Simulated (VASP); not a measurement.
A run of VASP 6.6.1 is set up as follows.

Contents of INCAR:

```
SYSTEM = HfH3F
PREC = Accurate
ENCUT = 600
EDIFF = 1E-6
ISMEAR = 0
SIGMA = 0.1
LREAL = .FALSE.
LASPH = .TRUE.
NELM = 120
ALGO = Normal
ISIF = 2
LWAVE = .FALSE.
LCHARG = .FALSE.
GGA = PE
NBANDS = 18
GGA_COMPAT = .FALSE.
```

The input KPOINTS:

```
regular mesh
0
G
  12 12 12
  0 0 0
```

The input POSCAR:

```
HfH3F
1.0
    3.4827189872      0.0000000000      0.0000000000
    0.0000000000      3.4827189872      0.0000000000
    0.0000000000      0.0000000000      3.4827189872
Hf H F
1 3 1
Direct
    0.5000000000      0.5000000000      0.5000000000
    0.5000000000      0.0000000000      0.0000000000
    0.0000000000      0.5000000000      0.0000000000
    0.0000000000      0.0000000000      0.5000000000
    0.0000000000      0.0000000000      0.0000000000
```

Potentials or basis: VASP PAW PBE potentials, release 64 (Hf_pv, H, F).

Run with:

```sh
$ cat potpaw_PBE.64/Hf_pv/POTCAR potpaw_PBE.64/H/POTCAR potpaw_PBE.64/F/POTCAR > POTCAR
$ mpirun -np 1 vasp_std > vasp.out
```

Predict the pressure.

-0.7 GPa.

Predict the band gap on the k mesh.

zero (bands 10 and 11 overlap by 1.75 eV).

Caveat: spin-orbit coupling is left out, which moves the levels of the heavy elements.

Cost: the PBE single point behind this (5 atoms in its input) needed 80 s of wall time on one MPI rank of Intel Xeon (Emerald Rapids). The host was shared with other jobs.
